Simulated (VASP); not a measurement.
Set up this calculation in VASP 6.6.1, as the native input.

```yaml
Task: single point
Functional: PBE
Potentials_or_basis: VASP PAW PBE potentials, release 64 (As, Se)
Cutoff: 520 eV
k_mesh: 6 × 6 × 4
Occupations: gaussian, width 0.1 eV
Spin: no spin polarisation
Dipole_correction: no
Further_INCAR_settings: ALGO = Normal; EDIFF = 1e-06; NBANDS = 16
```

The structure of AsSe2 lies in POSCAR:

```
AsSe2
1.0
    2.6958374349     -2.7006505459      0.0000000000
    2.6958374349      2.7006505459      0.0000000000
    0.0000000000      0.0000000000      5.4294426386
As Se
1 2
Direct
    0.0000000000      0.0000000000      0.0000000000
    0.0000000000      0.5000000000      0.3017041769
    0.5000000000      0.0000000000      0.6982958231
```

The cell was built from a structure type or drawn by symmetry, and may not be a known phase.

The input as run:

INCAR

```
SYSTEM = AsSe2
  ALGO = Normal
  EDIFF = 1E-6
  ENCUT = 520
  GGA = PE
  ISIF = 2
  ISMEAR = 0
  LASPH = .TRUE.
  LCHARG = .FALSE.
  LREAL = .FALSE.
  LWAVE = .FALSE.
  NBANDS = 16
  NELM = 80
  PREC = Accurate
  SIGMA = 0.1
```

KPOINTS

```
k-points
0
G
  6 6 4
  0 0 0
```

Potentials or basis: VASP PAW PBE potentials, release 64 (As, Se).

The run is started by

```console
$ cat potpaw_PBE.64/As/POTCAR potpaw_PBE.64/Se/POTCAR > POTCAR
$ mpirun -np 1 vasp_std > vasp.out
```

Results of the run:

```yaml
Pressure: 0.0 GPa
Band_gap_on_the_k_mesh: zero (an odd number of electrons rules out a gap without spin polarisation)
```

Run time: 16 s on 1 thread of Intel(R) Xeon(R) 6975P-C (Granite Rapids), with other jobs on the host, peak memory 0.2 GiB.
